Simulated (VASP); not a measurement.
# W3S in VASP: relaxation of the atoms with PBE

Aim: the relaxation of the atoms of W3S with PBE.

Everything below comes from runs of VASP 6.6.1. Logs are shortened: lines on timing, memory, paths and dates and some standing lists are left out, and cuts for length are marked.

**1. The cell of the first run**

The cell holds a slab with vacuum, 4 atoms: a = 2.855 Å, b = 2.855 Å, c = 20.197 Å, α = 90.00°, β = 90.00°, γ = 120.00°.

**2. Relaxation of the atoms, PBE**

INCAR

```
SYSTEM = W3S
  ALGO = Fast
  DIPOL = 0.5 0.5 0.369
  EDIFF = 1E-7
  EDIFFG = -0.025
  ENCUT = 520
  GGA = PE
  IBRION = 2
  IDIPOL = 3
  ISIF = 2
  ISMEAR = 0
  LASPH = .TRUE.
  LCHARG = .FALSE.
  LDIPOL = .TRUE.
  LREAL = .FALSE.
  LWAVE = .FALSE.
  NELM = 80
  NSW = 36
  PREC = Accurate
  SIGMA = 0.1
```

KPOINTS

```
k-points
0
G
  9 9 1
  0 0 0
```

POSCAR

```
W3S
1.0
    2.8547213223      0.0000000000      0.0000000000
   -1.4273606611      2.4722611858      0.0000000000
    0.0000000000      0.0000000000     20.1973423488
W S
3 1
Selective dynamics
Direct
    0.6666666667      0.3333333333      0.1980458583  F F F
    0.3333333333      0.6666666667      0.3143385345  F F F
    0.0000000000      0.0000000000      0.4306181575  F F F
    0.3333333333      0.1666666667      0.5345730208  F F T
```

Potentials or basis: VASP PAW PBE potentials, release 64 (W_sv, S).

The run is started by

```
> cat potpaw_PBE.64/W_sv/POTCAR potpaw_PBE.64/S/POTCAR > POTCAR
> mpirun -np 1 vasp_std > vasp.out
```

OUTCAR:

```text
SYSTEM = W3S
   EDIFF = 1E-7
   EDIFFG = -0.025
   ENCUT = 520
   GGA = PE
   IBRION = 2
   ISIF = 2
   ISMEAR = 0
   LASPH = .TRUE.
   LREAL = .FALSE.
   NELM = 80
   NSW = 36
   PREC = Accurate

 ion  position               nearest neighbor table
   1  0.667  0.333  0.198-   2 2.87   2 2.87   2 2.87
   2  0.333  0.667  0.314-   3 2.87   3 2.87   3 2.87   1 2.87   1 2.87   1 2.87
   3  0.000  0.000  0.431-   4 2.26   2 2.87   2 2.87   2 2.87   4 3.03   4 3.03
   4  0.333  0.167  0.535-   3 2.26   3 3.03   3 3.03

  LATTYP: Found a hexagonal cell.
 ALAT       =     2.8547213223
 C/A-ratio  =     7.0750662038

  Lattice vectors:

 A1 = (   2.8547213223,   0.0000000000,   0.0000000000)
 A2 = (  -1.4273606611,   2.4722611858,   0.0000000000)
 A3 = (   0.0000000000,   0.0000000000,  20.1973423488)

Analysis of symmetry for initial positions (statically):
=====================================================================
 Subroutine PRICEL returns:
 Original cell was already a primitive cell.

 Routine SETGRP: Setting up the symmetry group for a
 hexagonal supercell.

 Subroutine GETGRP returns: Found  2 space group operations
 (whereof  2 operations were pure point group operations)
 out of a pool of 24 trial point group operations.

The static configuration has the point symmetry C_1h.

Analysis of symmetry for dynamics (positions and initial velocities):
=====================================================================
 Subroutine PRICEL returns:
 Original cell was already a primitive cell.

 Routine SETGRP: Setting up the symmetry group for a
 hexagonal supercell.

 Subroutine GETGRP returns: Found  2 space group operations
 (whereof  2 operations were pure point group operations)
 out of a pool of 24 trial point group operations.

The dynamic configuration has the point symmetry C_1h.

Analysis of constrained symmetry for selective dynamics:
=====================================================================
 Subroutine PRICEL returns:
 Original cell was already a primitive cell.

 Routine SETGRP: Setting up the symmetry group for a
 hexagonal supercell.

 Subroutine GETGRP returns: Found  2 space group operations
 (whereof  2 operations were pure point group operations)
 out of a pool of 24 trial point group operations.

The constrained configuration has the point symmetry C_1h.

 Subroutine INISYM returns: Found  2 space group operations
 (whereof  2 operations are pure point group operations),
 and found     1 'primitive' translations

----------------------------------------------------------------------------------------

                                     Primitive cell

  volume of cell :     142.5451

  direct lattice vectors                    reciprocal lattice vectors
     2.854721322  0.000000000  0.000000000     0.350296890  0.202244004  0.000000000
    -1.427360661  2.472261186  0.000000000     0.000000000  0.404488007  0.000000000
     0.000000000  0.000000000 20.197342349     0.000000000  0.000000000  0.049511465

  length of vectors
     2.854721322  2.854721322 20.197342349     0.404488007  0.404488007  0.049511465

  position of ions in fractional coordinates (direct lattice)
     0.666666667  0.333333333  0.198045858
     0.333333333  0.666666667  0.314338535
     0.000000000  0.000000000  0.430618157
     0.333333333  0.166666667  0.534573021

  ion indices of the primitive-cell ions
   primitive index   ion index
                 1           1
                 2           2
                 3           3
                 4           4

----------------------------------------------------------------------------------------

 KPOINTS: k-points

Automatic generation of k-mesh.
 Grid dimensions read from file:
 generate k-points for:    9    9    1

 Generating k-lattice:

  Cartesian coordinates                     Fractional coordinates (reciprocal lattice)
     0.038921877  0.022471556  0.000000000     0.111111111 -0.000000000  0.000000000
     0.000000000  0.044943112  0.000000000     0.000000000  0.111111111  0.000000000
     0.000000000  0.000000000  0.049511465     0.000000000  0.000000000  1.000000000

  Length of vectors
     0.044943112  0.044943112  0.049511465

  Shift w.r.t. Gamma in fractional coordinates (k-lattice)
     0.000000000  0.000000000  0.000000000

 Subroutine IBZKPT returns following result:
 ===========================================

 Found     25 irreducible k-points:

 Following reciprocal coordinates:
            Coordinates               Weight
  0.000000  0.000000  0.000000      1.000000
  0.111111  0.000000  0.000000      2.000000
  0.000000  0.111111  0.000000      4.000000
  0.222222  0.000000  0.000000      2.000000
  0.000000  0.222222  0.000000      4.000000
  0.333333  0.000000  0.000000      2.000000
[... 16 lines left out ...]
 -0.222222 -0.444444  0.000000      4.000000
  0.444444  0.333333  0.000000      4.000000
   k-points           NKPTS =     25   k-points in BZ     NKDIM =     25   number of bands    NBANDS=     28
   number of dos      NEDOS =    301   number of ions     NIONS =      4
   total plane-waves  NPLWV =  86400
   dimension x,y,z NGX =    24 NGY =   24 NGZ =  150
   dimension x,y,z NGXF=    48 NGYF=   48 NGZF=  300
   ions per type =               3   1
   NGX,Y,Z   is equivalent  to a cutoff of  13.98, 13.98, 12.35 a.u.
   NGXF,Y,Z  is equivalent  to a cutoff of  27.95, 27.95, 24.69 a.u.
 SYSTEM =  W3S
   PREC   = accura    normal or accurate (medium, high low for compatibility)
   ISTART =      0    job   : 0-new  1-cont  2-samecut
   ICHARG =      2    charge: 1-file 2-atom 10-const
   ISPIN  =      1    spin polarized calculation?
   LNONCOLLINEAR =      F non collinear calculations
   LSORBIT =      F    spin-orbit coupling
   LASPH  =      T    aspherical Exc in radial PAW
   ENCUT  =  520.0 eV  38.22 Ry    6.18 a.u.   5.31  5.31 37.55*2*pi/ulx,y,z
   NELM   =     80;   NELMIN=  2; NELMDL= -5     # of ELM steps
   EDIFF  = 0.1E-06   stopping-criterion for ELM
   LREAL  =      F    real-space projection
   EDIFFG = -.3E-01   stopping-criterion for IOM
   NSW    =     36    number of steps for IOM
   IBRION =      2    ionic relax: 0-MD 1-quasi-New 2-CG
   NFREE  =      1    steps in history (QN), initial steepest desc. (CG)
   ISIF   =      2    stress and relaxation
   ISYM   =      2    0-nonsym 1-usesym 2-fastsym
   POTIM  = 0.5000    time-step for ionic-motion
   TEBEG  =    0.0;   TEEND  =   0.0 temperature during run
   PSTRESS=    0.0 pullay stress
   NELECT =      48.0000    total number of electrons
   NUPDOWN=      -1.0000    fix difference up-down
   EMIN   =  10.00;   EMAX   =-10.00  energy-range for DOS
   EFERMI =   0.00;   METHOD = LEGACY
   ISMEAR =     0;   SIGMA  =   0.10  broadening in eV -4-tet -1-fermi 0-gaus
   EFERMI_NEDOS =   21; number of points for ismear=-14 and -15
   IALGO  =     68    algorithm
   IMIX   =      4    mixing-type and parameters
     AMIX     =   0.40;   BMIX     =  1.00
     AMIX_MAG =   1.60;   BMIX_MAG =  1.00
  volume/ion in A,a.u.               =      35.64       240.49
  Fermi-wavevector in a.u.,A,eV,Ry     =   1.138950  2.152303 17.649559  1.297206
  Thomas-Fermi vector in A             =   2.275653
   LORBIT       =      0    0 simple, 1 ext, 2 COOP (PROOUT), +10 PAW based schemes
   GGA     = PE    functional components
   LHFCALC =     F    Hartree Fock is set to
   AEXX    =    0.0000 exact exchange contribution
   IVDW    =     0    specifies the selected vdW correction
   LEPSILON=     F    determine dielectric tensor
   LRPA    =     F    only Hartree local field effects (RPA)
 conjugate gradient relaxation of ions
 non-spin polarized calculation
 RMM-DIIS sequential band-by-band and
 Gauss-broadening in eV      SIGMA  =   0.10
  energy-cutoff  :      520.00
  volume of cell :      142.55
 maximum number of plane-waves:      3867
 NGX is ok and might be reduce to    24
   NGX = 11   NGY = 11   NGZ = 75

 dipolmoment           0.000000      0.000000      0.016742 electrons x Angstroem

 number of electron      48.0000001 magnetization

 dipolmoment           0.000000      0.000000     -0.016910 electrons x Angstroem

 Free energy of the ion-electron system (eV)
  ---------------------------------------------------
  ext. energy  EPLUGINS =         0.00000000
  ---------------------------------------------------
  free energy    TOTEN  =       -39.76452994 eV

  energy without entropy =      -39.73943003  energy(sigma->0) =      -39.75197999

 E-fermi :   1.9278     XC(G=0):  -6.6947

 val. band max:        1.9204891116   @ k =  -0.1111   0.2222   0.0000
 cond. band min:       1.9333243680   @ k =   0.0000   0.3333   0.0000
 fundamental gap:      0.0128352564
 Fermi energy:         1.9277845741

 k-point     1 :       0.0000    0.0000    0.0000
  band No.  band energies     occupation
      1     -72.1278      2.00000
      2     -71.8168      2.00000
      3     -71.7617      2.00000
      4     -36.6734      2.00000
      5     -36.2829      2.00000
      6     -35.9243      2.00000
[... 20 lines left out ...]
     27       3.2856      0.00000
     28       3.6791      0.00000

 k-point     2 :       0.1111    0.0000    0.0000
  band No.  band energies     occupation
      1     -72.1195      2.00000
      2     -71.8078      2.00000
      3     -71.7550      2.00000
      4     -36.6463      2.00000
      5     -36.2740      2.00000
      6     -36.0332      2.00000
[... 20 lines left out ...]
     27       2.8008      0.00000
     28       2.9844      0.00000

 k-point     3 :       0.0000    0.1111    0.0000
  band No.  band energies     occupation
      1     -72.1195      2.00000
      2     -71.8078      2.00000
      3     -71.7550      2.00000
      4     -36.6467      2.00000
      5     -36.2729      2.00000
      6     -35.9884      2.00000
[... 616 lines left out ...]
      3     -71.7026      2.00000
      4     -36.5986      2.00000
      5     -36.4894      2.00000
      6     -36.3635      2.00000
[... 20 lines left out ...]
     27       3.3801      0.00000
     28       4.1415      0.00000

 k-point    24 :       0.4444    0.3333    0.0000
  band No.  band energies     occupation
      1     -72.0517      2.00000
      2     -71.7305      2.00000
      3     -71.7026      2.00000
      4     -36.6396      2.00000
      5     -36.4868      2.00000
      6     -36.3275      2.00000
[... 20 lines left out ...]
     27       3.3635      0.00000
     28       4.0984      0.00000

 [... further k-points ...]

------------------------ aborting loop because EDIFF is reached ----------------------------------------

 vacuum level on the upper side and lower side of the slab       (xc-potential included)        -0.338         0.028

  FORCE on cell =-STRESS in cart. coord.  units (eV):
  Direction    XX          YY          ZZ          XY          YZ          ZX
  --------------------------------------------------------------------------------------
  -------------------------------------------------------------------------------------
  Total       -1.7592603     -2.2510298     -0.0747243      0.4258849      0.9608515      1.6642417
  in kB      -19.7737209    -25.3011076     -0.8398857      4.7868573     10.7997711     18.7057311
  external PRESSURE =     -15.3049047 kB  Pullay stress =       0.0000000 kB

 VOLUME and BASIS-vectors are now :
 -----------------------------------------------------------------------------
  energy-cutoff  :      520.00
  volume of cell :      142.55
      direct lattice vectors                 reciprocal lattice vectors
     2.854721322  0.000000000  0.000000000     0.350296890  0.202244004  0.000000000
    -1.427360661  2.472261186  0.000000000     0.000000000  0.404488007  0.000000000
     0.000000000  0.000000000 20.197342349     0.000000000  0.000000000  0.049511465

 POSITION                                       TOTAL-FORCE (eV/Angst)
 -----------------------------------------------------------------------------------
      1.42736      0.82409      4.00000         0.018501      0.010682      0.024673
     -0.00000      1.64817      6.34880        -0.016781     -0.009688     -0.052646
      0.00000      0.00000      8.69734        -0.816975     -0.471681      0.047224
      0.71368      0.41204     10.79695         0.815255      0.470688     -0.019251
 -----------------------------------------------------------------------------------
    total drift:                                0.000002      0.000001      0.000368

  FREE ENERGIE OF THE ION-ELECTRON SYSTEM (eV)
  ---------------------------------------------------
  free  energy   TOTEN  =       -39.7645299368 eV

  energy  without entropy=      -39.7394300348  energy(sigma->0) =      -39.75197999

 reached required accuracy - stopping structural energy minimisation

 vacuum level on the upper side and lower side of the slab         6.500         6.875
```

It took 4.4 min on 1 thread of Oxide Virtual Turin-like, shared host; peak memory 0.29 GiB.

Results:

- Free energy: -39.7645 eV
- Band gap on the k mesh: zero (bands 24 and 25 overlap by 0.89 eV)

Final structure:
```cif
data_structure
_symmetry_space_group_name_H-M 'P 1'
_symmetry_Int_Tables_number 1
_cell_length_a 2.8547
_cell_length_b 2.8547
_cell_length_c 20.1973
_cell_angle_alpha 90.000
_cell_angle_beta 90.000
_cell_angle_gamma 120.000
_cell_volume 142.55
loop_
_atom_site_label
_atom_site_type_symbol
_atom_site_fract_x
_atom_site_fract_y
_atom_site_fract_z
_atom_site_occupancy
W1 W 0.66667 0.33333 0.19805 1
W2 W 0.33333 0.66667 0.31434 1
W3 W 0.00000 0.00000 0.43062 1
S1 S 0.33333 0.16667 0.53457 1
```

Caveat: the relaxation stopped at its first step, so nothing moved; spin-orbit coupling is left out, which moves the levels of the heavy elements.
